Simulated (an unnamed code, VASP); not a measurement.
# One calculation of SnAs2, two programs

```
Sn As
1.0
     0.00000    3.36942    3.36942
     3.36942    0.00000    3.36942
     3.36942    3.36942    0.00000
Sn As
1 2
Direct
  0.00000 0.00000 0.00000
  0.50000 0.50000 0.50000
  0.75000 0.75000 0.75000
```

Alike in both runs: functional PBE; k mesh 12 × 12 × 12; occupations gaussian, width 0.1 eV; no spin polarisation.

The unnamed code relaxed the structure, and its values are those at the end. VASP's run is a single point on that final structure, the one shown.

|  | VASP | unnamed code |
| --- | --- | --- |
| version | VASP 6.6.1 | unnamed code |
| potentials or method | VASP PAW PBE potentials, release 64 (Sn_d, As) | scalar-relativistic, plane waves, PAW |
| plane-wave cutoff (eV) | 520 | 420 |
| valence electrons in the cell | 24 | 44 |

```csv
,VASP,unnamed code,unnamed code less VASP
gap on the k mesh at the Fermi level (eV),none,none,-
pressure (GPa),0.0,0.0,-0.03
```

A gap of «none» marks a metal or a gap that the smearing closes. VASP's potentials hold 24 valence electrons a cell and the unnamed code's 44, so a difference there can come from the potentials and not from the codes.

Cost of the runs:

|  | unnamed code | VASP |
| --- | --- | --- |
| wall time | 67 s | not given |
| run on | 1 thread | 1 core |
| processor | Arm Neoverse V1 | Intel Xeon 6975P-C (Granite Rapids) |
| launch command | `dft run input.yaml --threads 1 --pin off --max-ram 2560MiB --backend cpu --events-out ev --progress --plain --runs-dir out` | `mpirun -np 1 vasp_std > vasp.out` |

Each run was timed once on a shared host, so it is rough. The unnamed code's time covers its whole relaxation, of 4 steps. The unnamed code was a development build.
